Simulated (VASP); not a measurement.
# CsPbCl3 (Pm-3m) in VASP: single point with PBE

Aim: the single point of CsPbCl3 with PBE.

Everything below comes from runs of VASP 6.6.1. Logs are shortened: lines on timing, memory, paths and dates and some standing lists are left out, and cuts for length are marked.

### Step 1. The cell of the first run

It takes space group Pm-3m (No. 221, cubic). The conventional cell has a = 5.740 Å, b = 5.740 Å, c = 5.740 Å, α = 90.00°, β = 90.00°, γ = 90.00°. Within 5.3 Å of Cs (site symmetry m-3m) lie 12 Cl at 4.06 Å and 8 Pb at 4.97 Å. Pb (site symmetry m-3m) has 6 Cl at 2.87 Å within 3.8 Å. Within 3.8 Å of Cl (site symmetry 4/mmm) lie 2 Pb at 2.87 Å.

### Step 2. Single point, PBE

The input, INCAR:

```
SYSTEM = CsPbCl3
  PREC = Accurate
  ENCUT = 520
  EDIFF = 1E-6
  ISMEAR = 0
  SIGMA = 0.02
  LREAL = .FALSE.
  LASPH = .TRUE.
  NELM = 60
  ALGO = Normal
  ISIF = 2
  LWAVE = .FALSE.
  LCHARG = .FALSE.
  GGA = PE
  NBANDS = 30
```

The input, KPOINTS:

```
Automatic mesh
0
G
  6 6 6
  0 0 0
```

The input, POSCAR:

```
CsPbCl3
1.0
    5.7402464735      0.0000000000      0.0000000000
    0.0000000000      5.7402464735      0.0000000000
    0.0000000000      0.0000000000      5.7402464735
Cs Pb Cl
1 1 3
Direct
    0.0000000000      0.0000000000      0.0000000000
    0.5000000000      0.5000000000      0.5000000000
    0.0000000000      0.5000000000      0.5000000000
    0.5000000000      0.0000000000      0.5000000000
    0.5000000000      0.5000000000      0.0000000000
```

Potentials or basis: VASP PAW PBE potentials, release 64 (Cs_sv, Pb_d, Cl).

Started as:

```sh
cat potpaw_PBE.64/Cs_sv/POTCAR potpaw_PBE.64/Pb_d/POTCAR potpaw_PBE.64/Cl/POTCAR > POTCAR
mpirun -np 1 vasp_std > vasp.out
```

OUTCAR:

```text
SYSTEM = CsPbCl3
   PREC = Accurate
   ENCUT = 520
   EDIFF = 1E-6
   ISMEAR = 0
   LREAL = .FALSE.
   LASPH = .TRUE.
   NELM = 60
   ISIF = 2
   GGA = PE

 ion  position               nearest neighbor table
   1  0.000  0.000  0.000-
   2  0.500  0.500  0.500-   3 2.87   4 2.87   5 2.87   5 2.87   4 2.87   3 2.87
   3  0.000  0.500  0.500-   2 2.87   2 2.87
   4  0.500  0.000  0.500-   2 2.87   2 2.87
   5  0.500  0.500  0.000-   2 2.87   2 2.87

  LATTYP: Found a simple cubic cell.
 ALAT       =     5.7402464735

  Lattice vectors:

 A1 = (   5.7402464735,   0.0000000000,   0.0000000000)
 A2 = (   0.0000000000,   5.7402464735,   0.0000000000)
 A3 = (   0.0000000000,   0.0000000000,   5.7402464735)

Analysis of symmetry for initial positions (statically):
=====================================================================
 Subroutine PRICEL returns:
 Original cell was already a primitive cell.

 Routine SETGRP: Setting up the symmetry group for a
 simple cubic supercell.

 Subroutine GETGRP returns: Found 48 space group operations
 (whereof 48 operations were pure point group operations)
 out of a pool of 48 trial point group operations.

The static configuration has the point symmetry O_h .

Analysis of symmetry for dynamics (positions and initial velocities):
=====================================================================
 Subroutine PRICEL returns:
 Original cell was already a primitive cell.

 Routine SETGRP: Setting up the symmetry group for a
 simple cubic supercell.

 Subroutine GETGRP returns: Found 48 space group operations
 (whereof 48 operations were pure point group operations)
 out of a pool of 48 trial point group operations.

The dynamic configuration has the point symmetry O_h .

 Subroutine INISYM returns: Found 48 space group operations
 (whereof 48 operations are pure point group operations),
 and found     1 'primitive' translations

----------------------------------------------------------------------------------------

                                     Primitive cell

  volume of cell :     189.1436

  direct lattice vectors                    reciprocal lattice vectors
     5.740246474  0.000000000  0.000000000     0.174208547  0.000000000  0.000000000
     0.000000000  5.740246474  0.000000000     0.000000000  0.174208547  0.000000000
     0.000000000  0.000000000  5.740246474     0.000000000  0.000000000  0.174208547

  length of vectors
     5.740246474  5.740246474  5.740246474     0.174208547  0.174208547  0.174208547

  position of ions in fractional coordinates (direct lattice)
     0.000000000  0.000000000  0.000000000
     0.500000000  0.500000000  0.500000000
     0.000000000  0.500000000  0.500000000
     0.500000000  0.000000000  0.500000000
     0.500000000  0.500000000  0.000000000

  ion indices of the primitive-cell ions
   primitive index   ion index
                 1           1
                 2           2
                 3           3
                 4           4
                 5           5

----------------------------------------------------------------------------------------

 KPOINTS: Automatic mesh

Automatic generation of k-mesh.
 Grid dimensions read from file:
 generate k-points for:    6    6    6

 Generating k-lattice:

  Cartesian coordinates                     Fractional coordinates (reciprocal lattice)
     0.029034758  0.000000000  0.000000000     0.166666667  0.000000000  0.000000000
     0.000000000  0.029034758  0.000000000     0.000000000  0.166666667  0.000000000
     0.000000000  0.000000000  0.029034758     0.000000000  0.000000000  0.166666667

  Length of vectors
     0.029034758  0.029034758  0.029034758

  Shift w.r.t. Gamma in fractional coordinates (k-lattice)
     0.000000000  0.000000000  0.000000000

 Subroutine IBZKPT returns following result:
 ===========================================

 Found     20 irreducible k-points:

 Following reciprocal coordinates:
            Coordinates               Weight
  0.000000  0.000000  0.000000      1.000000
  0.166667  0.000000  0.000000      6.000000
  0.333333  0.000000  0.000000      6.000000
  0.500000  0.000000  0.000000      3.000000
  0.166667  0.166667  0.000000     12.000000
  0.333333  0.166667  0.000000     24.000000
[... 12 lines left out ...]
  0.500000  0.500000  0.333333      6.000000
  0.500000  0.500000  0.500000      1.000000
   k-points           NKPTS =     20   k-points in BZ     NKDIM =     20   number of bands    NBANDS=     30
   number of dos      NEDOS =    301   number of ions     NIONS =      5
   total plane-waves  NPLWV = 110592
   dimension x,y,z NGX =    48 NGY =   48 NGZ =   48
   dimension x,y,z NGXF=    96 NGYF=   96 NGZF=   96
   ions per type =               1   1   3
   NGX,Y,Z   is equivalent  to a cutoff of  13.90, 13.90, 13.90 a.u.
   NGXF,Y,Z  is equivalent  to a cutoff of  27.80, 27.80, 27.80 a.u.
 SYSTEM =  CsPbCl3
   PREC   = accura    normal or accurate (medium, high low for compatibility)
   ISTART =      0    job   : 0-new  1-cont  2-samecut
   ICHARG =      2    charge: 1-file 2-atom 10-const
   ISPIN  =      1    spin polarized calculation?
   LNONCOLLINEAR =      F non collinear calculations
   LSORBIT =      F    spin-orbit coupling
   LASPH  =      T    aspherical Exc in radial PAW
   ENCUT  =  520.0 eV  38.22 Ry    6.18 a.u.  10.67 10.67 10.67*2*pi/ulx,y,z
   NELM   =     60;   NELMIN=  2; NELMDL= -5     # of ELM steps
   EDIFF  = 0.1E-05   stopping-criterion for ELM
   LREAL  =      F    real-space projection
   EDIFFG = 0.1E-04   stopping-criterion for IOM
   NSW    =      0    number of steps for IOM
   IBRION =     -1    ionic relax: 0-MD 1-quasi-New 2-CG
   NFREE  =      0    steps in history (QN), initial steepest desc. (CG)
   ISIF   =      2    stress and relaxation
   ISYM   =      2    0-nonsym 1-usesym 2-fastsym
   POTIM  = 0.5000    time-step for ionic-motion
   TEBEG  =    0.0;   TEEND  =   0.0 temperature during run
   PSTRESS=    0.0 pullay stress
   NELECT =      44.0000    total number of electrons
   NUPDOWN=      -1.0000    fix difference up-down
   EMIN   =  10.00;   EMAX   =-10.00  energy-range for DOS
   EFERMI =   0.00;   METHOD = LEGACY
   ISMEAR =     0;   SIGMA  =   0.02  broadening in eV -4-tet -1-fermi 0-gaus
   EFERMI_NEDOS =   21; number of points for ismear=-14 and -15
   IALGO  =     38    algorithm
   IMIX   =      4    mixing-type and parameters
     AMIX     =   0.40;   BMIX     =  1.00
     AMIX_MAG =   1.60;   BMIX_MAG =  1.00
  volume/ion in A,a.u.               =      37.83       255.28
  Fermi-wavevector in a.u.,A,eV,Ry     =   1.006843  1.902658 13.792678  1.013733
  Thomas-Fermi vector in A             =   2.139611
   LORBIT       =      0    0 simple, 1 ext, 2 COOP (PROOUT), +10 PAW based schemes
   GGA     = PE    functional components
   LHFCALC =     F    Hartree Fock is set to
   AEXX    =    0.0000 exact exchange contribution
   IVDW    =     0    specifies the selected vdW correction
   LEPSILON=     F    determine dielectric tensor
   LRPA    =     F    only Hartree local field effects (RPA)
 non-spin polarized calculation
 Gauss-broadening in eV      SIGMA  =   0.02
  energy-cutoff  :      520.00
  volume of cell :      189.14
 maximum number of plane-waves:      5125
 NGX is ok and might be reduce to    48
   NGX = 21   NGY = 21   NGZ = 21

 number of electron      44.0000012 magnetization

 Free energy of the ion-electron system (eV)
  ---------------------------------------------------
  ext. energy  EPLUGINS =         0.00000000
  ---------------------------------------------------
  free energy    TOTEN  =       -17.56532563 eV

  energy without entropy =      -17.56532563  energy(sigma->0) =      -17.56532563

 E-fermi :   1.0302     XC(G=0):  -7.5184

 val. band max:        0.9269791802   @ k =   0.5000   0.5000   0.5000
 cond. band min:       3.1531259307   @ k =   0.5000   0.5000   0.5000
 fundamental gap:      2.2261467505
 Fermi energy:         1.0301678664

 k-point     1 :       0.0000    0.0000    0.0000
  band No.  band energies     occupation
      1     -20.0935      2.00000
      2     -15.5691      2.00000
      3     -15.5691      2.00000
      4     -15.4135      2.00000
      5     -15.4135      2.00000
      6     -15.4135      2.00000
[... 22 lines left out ...]
     29       6.9752      0.00000
     30       6.9752      0.00000

 k-point     2 :       0.1667    0.0000    0.0000
  band No.  band energies     occupation
      1     -20.0932      2.00000
      2     -15.5691      2.00000
      3     -15.5520      2.00000
      4     -15.4138      2.00000
      5     -15.4138      2.00000
      6     -15.4135      2.00000
[... 22 lines left out ...]
     29       6.6645      0.00000
     30       7.1544      0.00000

 k-point     3 :       0.3333    0.0000    0.0000
  band No.  band energies     occupation
      1     -20.0925      2.00000
      2     -15.5690      2.00000
      3     -15.5171      2.00000
      4     -15.4143      2.00000
      5     -15.4143      2.00000
      6     -15.4135      2.00000
[... 22 lines left out ...]
     29       6.8880      0.00000
     30       7.6314      0.00000

 k-point     4 :       0.5000    0.0000    0.0000
  band No.  band energies     occupation
      1     -20.0921      2.00000
      2     -15.5690      2.00000
      3     -15.4992      2.00000
      4     -15.4145      2.00000
      5     -15.4145      2.00000
      6     -15.4135      2.00000
[... 484 lines left out ...]
     29       7.0988      0.00000
     30       7.4888      0.00000

 k-point    19 :       0.5000    0.5000    0.3333
  band No.  band energies     occupation
      1     -20.0902      2.00000
      2     -15.4772      2.00000
      3     -15.4567      2.00000
      4     -15.4154      2.00000
      5     -15.4152      2.00000
      6     -15.4152      2.00000
[... 22 lines left out ...]
     29       6.9457      0.00000
     30       7.6673      0.00000

 k-point    20 :       0.5000    0.5000    0.5000
  band No.  band energies     occupation
      1     -20.0899      2.00000
      2     -15.4567      2.00000
      3     -15.4567      2.00000
      4     -15.4154      2.00000
      5     -15.4154      2.00000
      6     -15.4154      2.00000
[... 22 lines left out ...]
     29       6.8427      0.00000
     30       7.9802      0.00000

------------------------ aborting loop because EDIFF is reached ----------------------------------------

  FORCE on cell =-STRESS in cart. coord.  units (eV):
  Direction    XX          YY          ZZ          XY          YZ          ZX
  --------------------------------------------------------------------------------------
  -------------------------------------------------------------------------------------
  Total       -0.1166867     -0.1166867     -0.1166867      0.0000000      0.0000000      0.0000000
  in kB       -0.9884171     -0.9884171     -0.9884171      0.0000000      0.0000000      0.0000000
  external PRESSURE =      -0.9884171 kB  Pullay stress =       0.0000000 kB

 VOLUME and BASIS-vectors are now :
 -----------------------------------------------------------------------------
  energy-cutoff  :      520.00
  volume of cell :      189.14
      direct lattice vectors                 reciprocal lattice vectors
     5.740246474  0.000000000  0.000000000     0.174208547  0.000000000  0.000000000
     0.000000000  5.740246474  0.000000000     0.000000000  0.174208547  0.000000000
     0.000000000  0.000000000  5.740246474     0.000000000  0.000000000  0.174208547

 POSITION                                       TOTAL-FORCE (eV/Angst)
 -----------------------------------------------------------------------------------
      0.00000      0.00000      0.00000         0.000000      0.000000      0.000000
      2.87012      2.87012      2.87012         0.000000      0.000000      0.000000
      0.00000      2.87012      2.87012         0.000000      0.000000      0.000000
      2.87012      0.00000      2.87012         0.000000      0.000000      0.000000
      2.87012      2.87012      0.00000         0.000000      0.000000      0.000000
 -----------------------------------------------------------------------------------
    total drift:                                0.000000     -0.000000     -0.000000

  FREE ENERGIE OF THE ION-ELECTRON SYSTEM (eV)
  ---------------------------------------------------
  free  energy   TOTEN  =       -17.5653256332 eV

  energy  without entropy=      -17.5653256332  energy(sigma->0) =      -17.56532563
```

Wall time 2 min (1 thread of AMD EPYC 7R43 (Zen 3), shared host); peak memory 0.34 GiB.

Results:

```yaml
Free_energy: -17.5653 eV
Pressure: -0.1 GPa
Band_gap_on_the_k_mesh: 2.23 eV, direct
```

Levels at points of the mesh, in eV from the valence-band top:
```csv
k point,band 19,band 20,band 21,band 22,band 23,band 24,band 25,band 26
"(0.00, 0.00, 0.00)",-2.10,-2.02,-2.02,-2.02,3.68,4.77,4.77,5.65
"(0.50, 0.00, 0.00)",-2.20,-2.11,-2.11,-1.43,3.15,5.00,5.40,5.40
"(0.50, 0.50, 0.00)",-2.26,-2.26,-1.74,-0.69,2.73,2.73,5.05,5.73
"(0.50, 0.50, 0.50)",-1.73,-1.73,-1.73,0.00,2.23,2.23,2.23,5.45
```

Caveat: spin-orbit coupling is left out, which moves the levels of the heavy elements. A k mesh can miss the band edges.
